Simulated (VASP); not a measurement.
The system is GaO3.

```
Ga O
1.0
     3.70000    0.00000    0.00000
     0.00000    3.70000    0.00000
     0.00000    0.00000    3.70000
Ga O
1 3
Cartesian
  0.0000 0.0000 0.0000
  1.8500 0.0000 0.0000
  0.0000 1.8500 0.0000
  0.0000 0.0000 1.8500
```

* Program: VASP 6.6.1
* Task: relaxation of cell and atoms
* Functional: PBE
* Potentials or basis: VASP PAW PBE potentials, release 64 (Ga_d, O)
* Cutoff: 600 eV
* k mesh: 5 × 5 × 5
* Occupations: gaussian, width 0.2 eV
* Spin: no spin polarisation

At the start: pressure 17.0 GPa; volume 12.66 Å³/atom.

Q: How do energy, volume and symmetry change on relaxing?

A: Over 3 steps the energy falls by 86.0 meV/atom and the volume is 14.46 Å³/atom (+14.2 %); space group Pm-3m (No. 221, to 0.1 Å) before and after.

Step by step:
| step | energy change (eV) | largest force (eV/Å) | pressure (GPa) | volume (Å³) |
| --- | --- | --- | --- | --- |
| 1 | 0.0000 | 0.0000 | 17.03 | 50.65 |
| 2 | -0.2911 | 0.0000 | -4.88 | 61.17 |
| 3 | -0.3438 | 0.0000 | 0.06 | 57.84 |

Final structure:
```
CELL_PARAMETERS angstrom
3.86731 0.00000 0.00000
0.00000 3.86731 0.00000
0.00000 0.00000 3.86731
ATOMIC_POSITIONS crystal
Ga 0.00000 0.00000 0.00000
O 0.50000 0.00000 0.00000
O 0.00000 0.50000 0.00000
O 0.00000 0.00000 0.50000
```

Caveat: an odd number of electrons without spin polarisation forces a metal; a magnetic or distorted state may lie lower.

Time and hardware: a run of the PBE cell relaxation behind this (4 atoms in its input) took 24 s of wall time on one MPI rank of Intel Xeon 8481C. Command: `mpirun -np 1 vasp_std > vasp.out`. The host was shared with other jobs.
